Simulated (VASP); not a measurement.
**Tl: single point with BLYP+D3(BJ)**

The system is Tl.

```
Tl
1.0
     3.40929    0.00000    0.00000
    -1.70465    2.95253    0.00000
     0.00000    0.00000    5.45033
Tl
2
Direct
  0.66667 0.33333 0.75000
  0.33333 0.66667 0.25000
```

```json
{
 "Program": "VASP 6.6.1",
 "Task": "single point",
 "Functional": "BLYP",
 "Dispersion": "D3(BJ)",
 "Potentials or basis": "VASP PAW PBE potentials, release 64 (Tl_d)",
 "Cutoff": "520 eV",
 "k mesh": "9 × 9 × 5",
 "Occupations": "methfessel-paxton, width 0.025 eV",
 "Spin": "non-collinear spin, zero start, spin-orbit coupling",
 "Starting moments": "[[0.0, 0.0, 0.0], [0.0, 0.0, 0.0]] μB"
}
```

| Item | Value |
| --- | --- |
| Pressure | 3.8 GPa |
| Net moment | 0.00 μB per cell |
| Valence electrons inside the program's atomic spheres | Tl 11.28 |
| Dispersion energy per atom | -0.884 eV |

Stress tensor (GPa, compression positive):
```
3.41 0.00 0.00
0.00 3.41 0.00
0.00 0.00 4.67
```

Moments on the atoms (μB; x, y, z):
```
Tl  0.00 0.00 0.00
Tl  0.00 0.00 0.00
```

Run time: 2.7 min on 1 thread of Intel(R) Xeon(R) Platinum 8259CL CPU @ 2.50GHz (Skylake/Cascade Lake) (shared host), peak memory 0.36 GiB.

Caveat: three body term missing; the cell stands under pressure; the PAW data sets were made with another functional, which shifts forces and pressure a little.
